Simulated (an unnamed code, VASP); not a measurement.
## ZnSe: VASP beside the unnamed code

```
CELL_PARAMETERS angstrom
0.00000 2.83380 2.83380
2.83380 0.00000 2.83380
2.83380 2.83380 0.00000
ATOMIC_POSITIONS crystal
Zn 0.00000 0.00000 0.00000
Se 0.75000 0.75000 0.75000
```

Alike in both runs: task relaxation of cell and atoms; functional LDA; k mesh 10 × 10 × 10; occupations fermi-dirac, width 0.1 eV; no spin polarisation.

|  | VASP | unnamed code |
| --- | --- | --- |
| version | VASP 6.6.1 | unnamed code |
| potentials or method | VASP PAW LDA potentials, release 64 (Zn, Se) | PAW with the unnamed code's default frozen-core files, scalar-relativistic |
| plane-wave cutoff (eV) | 600 | 420 |
| valence electrons in the cell | 18 | 28 |

|  | VASP | unnamed code | unnamed code less VASP |
| --- | --- | --- | --- |
| relaxed volume (Å³/atom) | 21.67 | 21.57 | -0.100 |
| relaxed length of the cell vector where the two differ most in proportion (Å) | 3.943 | 3.937 | -0.0060 |

LDA's correlation is that of Perdew and Zunger in VASP and of Perdew and Wang (1992) in the unnamed code. VASP's potentials hold 18 valence electrons a cell and the unnamed code's 28, so a difference there can come from the potentials and not from the codes.

Run times:

|  | VASP | unnamed code |
| --- | --- | --- |
| wall time | not given | 15 s |
| run on | 1 core | 1 thread |
| processor | Intel Xeon 6975P-C (Granite Rapids) | Arm Neoverse V1 |
| launch command | `mpirun -np 1 vasp_std > vasp.out` | `dft run input.yaml --threads 1 --pin off --max-ram 3072MiB --backend cpu --events-out ev --progress --plain --runs-dir out` |

Each time is that of a single run on a host shared with other jobs, which can slow it. The unnamed code's time covers its whole relaxation, of 5 steps. The unnamed code was a development build. These times show the scale of the cost.
